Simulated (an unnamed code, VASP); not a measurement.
Two plane-wave programs on CuSi16

```xyz
17
Lattice="7.6667 0.0000 0.0000 0.0000 7.6667 0.0000 0.0000 0.0000 21.2035" Properties=species:S:1:pos:R:3 pbc="T T T"
Si    0.0000    1.9167    4.0000
Si    0.0000    5.7500    4.0000
Si    3.8333    1.9167    4.0000
Si    3.8333    5.7500    4.0000
Si    0.0000    0.0000    5.3553
Si    0.0000    3.8333    5.3553
Si    3.8333    0.0000    5.3553
Si    3.8333    3.8333    5.3553
Si    1.9167    0.0000    6.7680
Si    1.9167    3.8333    6.7680
Si    5.7500    0.0000    6.7680
Si    5.7500    3.8333    6.7680
Si    1.9167    1.9167    8.1035
Si    1.9167    5.7500    8.1035
Si    5.7500    1.9167    8.1035
Si    5.7500    5.7500    8.1035
Cu    2.5556    3.1945   10.3035
```

Alike in both runs: task single point; functional PBE; dispersion D3(BJ); k mesh 4 × 4 × 1; occupations gaussian, width 0.05 eV; collinear spin.

|  | VASP | unnamed code |
| --- | --- | --- |
| version | VASP 6.6.1 | unnamed code |
| potentials or method | VASP PAW PBE potentials, release 64 (Si, Cu) | scalar-relativistic, plane waves, PAW |
| plane-wave cutoff (eV) | 520 | 420 |
| valence electrons in the cell | 75 | 83 |

```tsv
	VASP	unnamed code	unnamed code less VASP
gap on the k mesh at the Fermi level (eV)	none	none	-
rms of the force components (eV/Å)	0.313	0.315	+0.0020
net moment per atom (μB)	0.00	0.00	-0.001
```

Atom by atom the forces differ by 0.003 eV/Å (rms over components). A gap of «none» marks a metal or a gap that the smearing closes. VASP's potentials hold 75 valence electrons a cell and the unnamed code's 83, so a difference there can come from the potentials and not from the codes. The unnamed code's warnings: seeded moment not kept.

Run times:

- unnamed code: 193 s of wall time on 2 threads of an Arm Neoverse V2, started by `dft run input.yaml --threads 2 --pin off --max-ram 6144MiB --backend cpu --events-out ev --progress --plain --runs-dir out`.

Each time is that of a single run on a shared host, so it is rough. A time includes anything else that the run computed. The unnamed code was a development build.
